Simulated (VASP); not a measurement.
# Fe (P6_3/mmc) in VASP: notebook

Runs on Fe. Level: revPBE. Tasks: single point, relaxation of cell and atoms.

All numbers are computed with VASP 6.6.1; they aren't measurements. Logs are shortened: lines on timing, memory, paths and dates and some standing lists are left out, and cuts for length are marked.

## 1. The cell of the first run

It takes space group P6_3/mmc (No. 194, hexagonal). The conventional cell has a = 2.441 Å, b = 2.441 Å, c = 3.860 Å, α = 90.00°, β = 90.00°, γ = 120.00°. Within 3.2 Å of Fe (site symmetry -6m2) lie 12 Fe at 2.39 to 2.44 Å.

This isn't the form of Fe at room conditions, which is bcc.

## 2. Single point, revPBE (9.95 Å³/atom)

Contents of INCAR:

```
SYSTEM = Fe
PREC = Accurate
ENCUT = 600
EDIFF = 1E-6
ISMEAR = -1
SIGMA = 0.1
LREAL = .False.
LASPH = .True.
NELM = 120
ALGO = Normal
ISIF = 2
LWAVE = .False.
LCHARG = .False.
GGA = RE
NBANDS = 15
GGA_COMPAT = .False.
```

Contents of KPOINTS:

```
Automatic mesh
0
Gamma
  16 16 9
  0 0 0
```

Contents of POSCAR:

```
Fe
1.0
    2.4405414480      0.0000000000      0.0000000000
   -1.2202707240      2.1135708929      0.0000000000
    0.0000000000      0.0000000000      3.8596854858
Fe
2
Direct
    0.3333333333      0.6666666667      0.2500000000
    0.6666666667      0.3333333333      0.7500000000
```

Potentials or basis: VASP PAW PBE potentials, release 64 (Fe).

Started as:

```
> cat potpaw_PBE.64/Fe/POTCAR > POTCAR
> mpirun -np 1 vasp_std > vasp.out
```

OUTCAR:

```text
SYSTEM = Fe
   PREC = Accurate
   ENCUT = 600
   EDIFF = 1E-6
   ISMEAR = -1
   LREAL = .False.
   LASPH = .True.
   NELM = 120
   ISIF = 2
   GGA = RE

 ion  position               nearest neighbor table
   1  0.333  0.667  0.250-   2 2.39   2 2.39   2 2.39   2 2.39   2 2.39   2 2.39
   2  0.667  0.333  0.750-   1 2.39   1 2.39   1 2.39   1 2.39   1 2.39   1 2.39

  LATTYP: Found a hexagonal cell.
 ALAT       =     2.4405414480
 C/A-ratio  =     1.5814873740

  Lattice vectors:

 A1 = (   2.4405414480,   0.0000000000,   0.0000000000)
 A2 = (  -1.2202707240,   2.1135708929,   0.0000000000)
 A3 = (   0.0000000000,   0.0000000000,   3.8596854858)

Analysis of symmetry for initial positions (statically):
=====================================================================
 Subroutine PRICEL returns:
 Original cell was already a primitive cell.

 Routine SETGRP: Setting up the symmetry group for a
 hexagonal supercell.

 Subroutine GETGRP returns: Found 24 space group operations
 (whereof 12 operations were pure point group operations)
 out of a pool of 24 trial point group operations.

The static configuration has the point symmetry D_3d.
 The point group associated with its full space group is D_6h.

Analysis of symmetry for dynamics (positions and initial velocities):
=====================================================================
 Subroutine PRICEL returns:
 Original cell was already a primitive cell.

 Routine SETGRP: Setting up the symmetry group for a
 hexagonal supercell.

 Subroutine GETGRP returns: Found 24 space group operations
 (whereof 12 operations were pure point group operations)
 out of a pool of 24 trial point group operations.

The dynamic configuration has the point symmetry D_3d.
 The point group associated with its full space group is D_6h.

 Subroutine INISYM returns: Found 24 space group operations
 (whereof 12 operations are pure point group operations),
 and found     1 'primitive' translations

----------------------------------------------------------------------------------------

                                     Primitive cell

  volume of cell :      19.9093

  direct lattice vectors                    reciprocal lattice vectors
     2.440541448  0.000000000  0.000000000     0.409745141  0.236566468  0.000000000
    -1.220270724  2.113570893  0.000000000     0.000000000  0.473132935  0.000000000
     0.000000000  0.000000000  3.859685486     0.000000000  0.000000000  0.259088468

  length of vectors
     2.440541448  2.440541448  3.859685486     0.473132935  0.473132935  0.259088468

  position of ions in fractional coordinates (direct lattice)
     0.333333333  0.666666667  0.250000000
     0.666666667  0.333333333  0.750000000

  ion indices of the primitive-cell ions
   primitive index   ion index
                 1           1
                 2           2

----------------------------------------------------------------------------------------

 KPOINTS: Automatic mesh

Automatic generation of k-mesh.
 Grid dimensions read from file:
 generate k-points for:   16   16    9

 Generating k-lattice:

  Cartesian coordinates                     Fractional coordinates (reciprocal lattice)
     0.025609071  0.014785404  0.000000000     0.062500000 -0.000000000  0.000000000
     0.000000000  0.029570808  0.000000000     0.000000000  0.062500000  0.000000000
     0.000000000  0.000000000  0.028787608     0.000000000  0.000000000  0.111111111

  Length of vectors
     0.029570808  0.029570808  0.028787608

  Shift w.r.t. Gamma in fractional coordinates (k-lattice)
     0.000000000  0.000000000  0.000000000

 Subroutine IBZKPT returns following result:
 ===========================================

 Found    150 irreducible k-points:

 Following reciprocal coordinates:
            Coordinates               Weight
  0.000000  0.000000  0.000000      1.000000
  0.062500  0.000000  0.000000      6.000000
  0.125000  0.000000  0.000000      6.000000
  0.187500  0.000000  0.000000      6.000000
  0.250000  0.000000  0.000000      6.000000
  0.312500  0.000000  0.000000      6.000000
[... 16 lines left out ...]
  0.187500  0.187500  0.000000      6.000000
  0.250000  0.187500  0.000000     12.000000
 [... further k-points ...]
   k-points           NKPTS =    150   k-points in BZ     NKDIM =    150   number of bands    NBANDS=     15
   number of dos      NEDOS =    301   number of ions     NIONS =      2
   total plane-waves  NPLWV =  12800
   dimension x,y,z NGX =    20 NGY =   20 NGZ =   32
   dimension x,y,z NGXF=    40 NGYF=   40 NGZF=   64
   ions per type =               2
   NGX,Y,Z   is equivalent  to a cutoff of  13.62, 13.62, 13.78 a.u.
   NGXF,Y,Z  is equivalent  to a cutoff of  27.25, 27.25, 27.57 a.u.
 SYSTEM =  Fe
   PREC   = accura    normal or accurate (medium, high low for compatibility)
   ISTART =      0    job   : 0-new  1-cont  2-samecut
   ICHARG =      2    charge: 1-file 2-atom 10-const
[... 34 lines left out ...]
   IVDW    =     0    specifies the selected vdW correction
   LEPSILON=     F    determine dielectric tensor
   LRPA    =     F    only Hartree local field effects (RPA)
 non-spin polarized calculation
  energy-cutoff  :      600.00
  volume of cell :       19.91
 maximum number of plane-waves:       689
 NGX is ok and might be reduce to    20
   NGX =  9   NGY =  9   NGZ = 15

 number of electron      15.9999993 magnetization

 Free energy of the ion-electron system (eV)
  ---------------------------------------------------
  ext. energy  EPLUGINS =         0.00000000
  ---------------------------------------------------
  free energy    TOTEN  =       -15.43416889 eV

  energy without entropy =      -15.35210277  energy(sigma->0) =      -15.39313583

 E-fermi :   7.2568     XC(G=0): -13.8717

 val. band max:        7.2551301431   @ k =   0.3125   0.0000   0.0000
 cond. band min:       7.2704900466   @ k =   0.1250   0.0625   0.3333
 fundamental gap:      0.0153599035
 Fermi energy:         7.2567824502

 k-point     1 :       0.0000    0.0000    0.0000
  band No.  band energies     occupation
      1      -1.7879      2.00000
      2       2.1952      2.00000
      3       5.5574      2.00000
      4       5.5574      2.00000
      5       5.6888      2.00000
      6       6.0388      1.99999
      7       6.0388      1.99999
      8       6.3917      1.99965
      9       6.3917      1.99965
     10       7.7993      0.00877
     11       7.9934      0.00126
     12       7.9934      0.00126
     13      16.2775      0.00000
     14      29.3163      0.00000
     15      33.0659      0.00000

 k-point     2 :       0.0625    0.0000    0.0000
  band No.  band energies     occupation
      1      -1.6397      2.00000
      2       2.2923      2.00000
      3       5.3511      2.00000
      4       5.6417      2.00000
      5       5.8611      2.00000
      6       5.9970      1.99999
      7       6.1126      1.99998
      8       6.2820      1.99988
      9       6.3333      1.99980
     10       6.8960      1.94721
     11       8.0219      0.00095
     12       9.0897      0.00000
     13      16.2843      0.00000
     14      28.7612      0.00000
     15      31.4466      0.00000

 k-point     3 :       0.1250    0.0000    0.0000
  band No.  band energies     occupation
      1      -1.2054      2.00000
      2       2.5566      2.00000
      3       5.0452      2.00000
      4       5.6800      2.00000
      5       5.8552      2.00000
      6       5.8871      2.00000
      7       6.1286      1.99997
      8       6.1782      1.99996
      9       6.3261      1.99982
     10       6.4467      1.99939
     11       8.0916      0.00047
     12      10.3951      0.00000
     13      16.3101      0.00000
     14      26.7881      0.00000
     15      30.2565      0.00000
[... 343 lines left out ...]
 k-point    23 :       0.1875    0.1875    0.0000
  band No.  band energies     occupation
      1       1.5775      2.00000
      2       3.5586      2.00000
      3       3.6998      2.00000
      4       3.9363      2.00000
      5       5.2487      2.00000
      6       5.7547      2.00000
      7       6.0576      1.99999
      8       6.8592      1.96315
      9       7.5499      0.10123
     10       8.1586      0.00024
     11       8.2105      0.00014
     12      15.2363      0.00000
     13      16.7746      0.00000
     14      20.2813      0.00000
     15      21.1482      0.00000

 k-point    24 :       0.2500    0.1875    0.0000
  band No.  band energies     occupation
      1       2.4073      2.00000
      2       3.3974      2.00000
      3       3.4965      2.00000
      4       3.9193      2.00000
      5       5.1225      2.00000
      6       5.8666      2.00000
      7       5.9362      2.00000
      8       7.1435      1.51278
      9       7.9515      0.00192
     10       8.2084      0.00015
     11       8.9231      0.00000
     12      16.6085      0.00000
     13      16.7268      0.00000
     14      18.6485      0.00000
     15      20.1426      0.00000

 [... further k-points ...]

------------------------ aborting loop because EDIFF is reached ----------------------------------------

  FORCE on cell =-STRESS in cart. coord.  units (eV):
  Direction    XX          YY          ZZ          XY          YZ          ZX
  --------------------------------------------------------------------------------------
  -------------------------------------------------------------------------------------
  Total        1.4123652      1.4123652      1.4479476      0.0000000      0.0000000      0.0000000
  in kB      113.6586915    113.6586915    116.5221513      0.0000000      0.0000000      0.0000000
  external PRESSURE =     114.6131781 kB  Pullay stress =       0.0000000 kB

 VOLUME and BASIS-vectors are now :
 -----------------------------------------------------------------------------
  energy-cutoff  :      600.00
  volume of cell :       19.91
      direct lattice vectors                 reciprocal lattice vectors
     2.440541448  0.000000000  0.000000000     0.409745141  0.236566468  0.000000000
    -1.220270724  2.113570893  0.000000000     0.000000000  0.473132935  0.000000000
     0.000000000  0.000000000  3.859685486     0.000000000  0.000000000  0.259088468

 POSITION                                       TOTAL-FORCE (eV/Angst)
 -----------------------------------------------------------------------------------
     -0.00000      1.40905      0.96492         0.000000     -0.000000      0.000000
      1.22027      0.70452      2.89476        -0.000000      0.000000      0.000000
 -----------------------------------------------------------------------------------
    total drift:                               -0.000000      0.000000     -0.000000

  FREE ENERGIE OF THE ION-ELECTRON SYSTEM (eV)
  ---------------------------------------------------
  free  energy   TOTEN  =       -15.4341688915 eV

  energy  without entropy=      -15.3521027675  energy(sigma->0) =      -15.39313583
```

It took 27 s on 1 thread of Intel Xeon Platinum 8559C (Emerald Rapids), shared host; peak memory 0.17 GiB.

Results:

| Quantity | Value |
| --- | --- |
| Free energy | -15.4342 eV |
| Pressure | 11.5 GPa |
| Band gap on the k mesh | zero (bands 8 and 9 overlap by 1.94 eV) |

Stress tensor (GPa, compression positive):
```
11.37  0.00  0.00
 0.00 11.37  0.00
 0.00  0.00 11.65
```

Levels at points of the mesh, in eV from the Fermi level:
```tsv
k point	band 5	band 6	band 7	band 8	band 9	band 10	band 11	band 12
(0.00, 0.00, 0.00)	-1.57	-1.22	-1.22	-0.87	-0.87	0.54	0.74	0.74
(0.50, 0.00, 0.00)	-2.01	-1.56	-1.09	0.85	1.08	1.11	2.76	4.97
```

Caveat: the cell stands under pressure; the PAW data sets were made with another functional, which shifts forces and pressure a little; the run has no spin polarisation. Spin polarisation is off, so any magnetic state and its effect on volume and gap are missing.

## 3. Single point, revPBE (11.20 Å³/atom)

This run uses another cell than the first one, of 11.20 Å³/atom.

Contents of INCAR:

```
ALGO = Normal
EDIFF = 1E-6
ENCUT = 600
GGA = RE
GGA_COMPAT = F
ISIF = 2
ISMEAR = -1
LASPH = T
LCHARG = F
LREAL = F
LWAVE = F
NBANDS = 15
NELM = 120
PREC = Accurate
SIGMA = 0.1
```

Contents of KPOINTS:

```
k-points
0
Gamma
  16 16 9
```

Contents of POSCAR:

```
Fe
1.0
    2.5382653927      0.0000000000      0.0000000000
   -1.2691326964      2.1982023116      0.0000000000
    0.0000000000      0.0000000000      4.0142346706
Fe
2
Direct
    0.3333333333      0.6666666667      0.2500000000
    0.6666666667      0.3333333333      0.7500000000
```

Potentials or basis: VASP PAW PBE potentials, release 64 (Fe).

Started as:

```
> cat potpaw_PBE.64/Fe/POTCAR > POTCAR
> mpirun -np 1 vasp_std > vasp.out
```

Wall time 26 s (1 thread of Intel Xeon Platinum 8559C (Emerald Rapids), shared host); peak memory 0.17 GiB.

Results (log left out):

```yaml
Free_energy: -15.3588 eV
Pressure: -17.9 GPa
Band_gap_on_the_k_mesh: zero (bands 8 and 9 overlap by 1.62 eV)
```

Stress tensor (GPa, compression positive):
```
-17.61   0.00   0.00
  0.00 -17.61   0.00
  0.00   0.00 -18.37
```

Levels at points of the mesh, in eV from the Fermi level:
```
           k point  band 5  band 6  band 7  band 8  band 9  band 10  band 11  band 12
(0.00, 0.00, 0.00)   -1.32   -1.02   -1.02   -0.73   -0.73     0.52     0.62     0.62
(0.50, 0.00, 0.00)   -1.69   -1.33   -0.92    0.71    0.90     0.93     2.39     4.32
```

Caveat: the cell stands under tension; the PAW data sets were made with another functional, which shifts forces and pressure a little; the run has no spin polarisation. Spin polarisation is off, so any magnetic state and its effect on volume and gap are missing.

## 4. Single point, revPBE (11.61 Å³/atom)

This run uses another cell than the first one, of 11.61 Å³/atom.

Contents of INCAR:

```
SYSTEM = Fe
PREC = Accurate
ENCUT = 600
EDIFF = 1E-6
ISMEAR = -1
SIGMA = 0.1
LREAL = .FALSE.
LASPH = .TRUE.
NELM = 120
ALGO = Normal
ISIF = 2
LWAVE = .FALSE.
LCHARG = .TRUE.
GGA = RE
LELF = .TRUE.
LVHAR = .TRUE.
NBANDS = 15
GGA_COMPAT = .FALSE.
```

Contents of KPOINTS:

```
regular mesh
0
G
  16 16 9
  0 0 0
```

Contents of POSCAR:

```
Fe
1.0
    2.5692228997      0.0000000000      0.0000000000
   -1.2846114499      2.2250122991      0.0000000000
    0.0000000000      0.0000000000      4.0631935770
Fe
2
Direct
    0.3333333333      0.6666666667      0.2500000000
    0.6666666667      0.3333333333      0.7500000000
```

Started as:

```
> cat potpaw_PBE.64/Fe/POTCAR > POTCAR
> mpirun -np 1 vasp_std > vasp.out
```

Wall time 24 s (1 thread of Intel Xeon Platinum 8559C (Emerald Rapids), shared host); peak memory 0.19 GiB.

Results (log left out):

```
Free energy            : -15.2502 eV
Pressure               : -23.9 GPa
Band gap on the k mesh : zero (bands 8 and 9 overlap by 1.53 eV)
```

Stress tensor (GPa, compression positive):
```
-23.58   0.00   0.00
  0.00 -23.58   0.00
  0.00   0.00 -24.57
```

Levels at points of the mesh, in eV from the Fermi level:
```tsv
k point	band 6	band 7	band 8	band 9	band 10	band 11
(0.00, 0.00, 0.00)	-0.97	-0.97	-0.69	-0.69	0.53	0.59
(0.50, 0.00, 0.00)	-1.26	-0.88	0.67	0.86	0.88	2.29
```

Caveat: the cell stands under tension; the PAW data sets were made with another functional, which shifts forces and pressure a little; the run has no spin polarisation.

## 5. Relaxation of cell and atoms, revPBE

This run uses another cell than the first one, of 11.78 Å³/atom.

Contents of INCAR:

```
SYSTEM = Fe
PREC     = Accurate       ! precision mode
ENCUT    = 600            ! plane-wave cutoff, eV
EDIFF    = 1E-7           ! SCF threshold, eV
ISMEAR   = -1             ! smearing method
SIGMA    = 0.1            ! smearing width, eV
LREAL    = .FALSE.        ! projectors in reciprocal space
LASPH    = .TRUE.         ! aspherical terms in the spheres
NELM     = 120            ! most SCF steps
ALGO     = Normal         ! electronic algorithm
ISIF     = 3              ! what is computed and relaxed
LWAVE    = .FALSE.        ! write WAVECAR
LCHARG   = .FALSE.        ! write CHGCAR
GGA      = RE             ! functional
IBRION   = 2              ! ionic algorithm
NSW      = 80             ! ionic steps
EDIFFG   = -0.01          ! ionic threshold
GGA_COMPAT= .FALSE.      
NELMIN   = 4
```

Contents of KPOINTS:

```
regular mesh
0
G
  14 14 8
  0 0 0
```

Contents of POSCAR:

```
Fe
1.0
    2.5537576109      0.0000000000      0.0000000000
   -1.2768788055      2.2116189662      0.0000000000
    0.0000000000      0.0000000000      4.1702861787
Fe
2
Direct
    0.3333333333      0.6666666667      0.2500000000
    0.6666666667      0.3333333333      0.7500000000
```

Started as:

```
> cat potpaw_PBE.64/Fe/POTCAR > POTCAR
> mpirun -np 1 vasp_std > vasp.out
```

Run time: 1.9 min. Hardware: 1 thread of Intel Xeon Platinum 8559C (Emerald Rapids), shared host; peak memory 0.17 GiB.

Results (log left out):

| Property | Result |
| --- | --- |
| Free energy | -15.4620 eV |
| Relaxed volume | 10.34 Å³/atom |
| Relaxed cell | a = 2.472 Å, b = 2.472 Å, c = 3.908 Å, α = 90.00°, β = 90.00°, γ = 120.00° |
| Space group after relaxing (to 0.1 Å) | P6_3/mmc (No. 194) |
| Energy gained by relaxing | 139.7 meV/atom |
| Ionic steps | 9 |
| Pressure after relaxing | 0.0 GPa |
| Band gap on the k mesh | zero (bands 8 and 9 overlap by 1.79 eV) |

Step by step:
| step | energy change (eV) | largest force (eV/Å) | pressure (GPa) | volume (Å³) |
| --- | --- | --- | --- | --- |
| 1 | 0.0000 | 0.0000 | -25.81 | 23.55 |
| 2 | 0.2341 | 0.0000 | 62.76 | 17.65 |
| 3 | -0.2746 | 0.0000 | -0.76 | 20.75 |
| 4 | -0.2750 | 0.0000 | 0.26 | 20.67 |
| 5 | -0.2750 | 0.0000 | 0.99 | 20.62 |
| 6 | -0.2792 | 0.0000 | 0.58 | 20.65 |
| 7 | -0.2794 | 0.0000 | 0.63 | 20.65 |
| 8 | -0.2793 | 0.0000 | -0.75 | 20.75 |
| 9 | -0.2794 | 0.0000 | 0.03 | 20.69 |

Final structure:
```
Fe
1.0
     2.47238    0.00000    0.00000
    -1.23619    2.14114    0.00000
     0.00000    0.00000    3.90838
Fe
2
Cartesian
  0.0000 1.4274 0.9771
  1.2362 0.7137 2.9313
```

Levels at points of the mesh, in eV from the Fermi level:
```csv
k point,band 5,band 6,band 7,band 8,band 9,band 10,band 11,band 12
"(0.00, 0.00, 0.00)",-1.48,-1.15,-1.15,-0.82,-0.82,0.53,0.70,0.70
"(0.50, 0.00, 0.00)",-1.90,-1.48,-1.03,0.80,1.02,1.05,2.63,4.75
"(0.00, 0.00, 0.50)",-1.72,-1.72,-1.72,-1.72,0.32,0.32,0.32,0.32
"(0.50, 0.00, 0.50)",-0.63,-0.63,0.11,0.11,0.93,0.93,2.45,2.45
```

Caveat: the PAW data sets were made with another functional, which shifts forces and pressure a little; the run has no spin polarisation. Spin polarisation is off, so any magnetic state and its effect on volume and gap are missing.

## 6. The runs side by side

```tsv
task	cell	k mesh	gap on the mesh (eV)	pressure (GPa)
single point	a = 2.441, b = 2.441, c = 3.860 Å, angles 90.0, 90.0, 120.0°, 2 atoms	16 × 16 × 9	none	11.5
single point	a = 2.538, b = 2.538, c = 4.014 Å, angles 90.0, 90.0, 120.0°, 2 atoms	16 × 16 × 9	none	-17.9
single point	a = 2.569, b = 2.569, c = 4.063 Å, angles 90.0, 90.0, 120.0°, 2 atoms	16 × 16 × 9	none	-23.9
relaxation of cell and atoms	relaxed from a = 2.554, b = 2.554, c = 4.170 Å, angles 90.0, 90.0, 120.0°, 2 atoms	14 × 14 × 8	none	0.0
```

Alike in all rows: level revPBE; potentials or basis VASP PAW PBE potentials, release 64 (Fe); no spin polarisation; cutoff (eV) 600; smearing fermi-dirac 0.1 eV.

Caveats: the PAW data sets were made with another functional, which shifts forces and pressure a little; the run has no spin polarisation; the cell stands under tension (at least some runs); the cell stands under pressure (at least some runs).

Absolute energies hang on the potentials; compare differences alone.
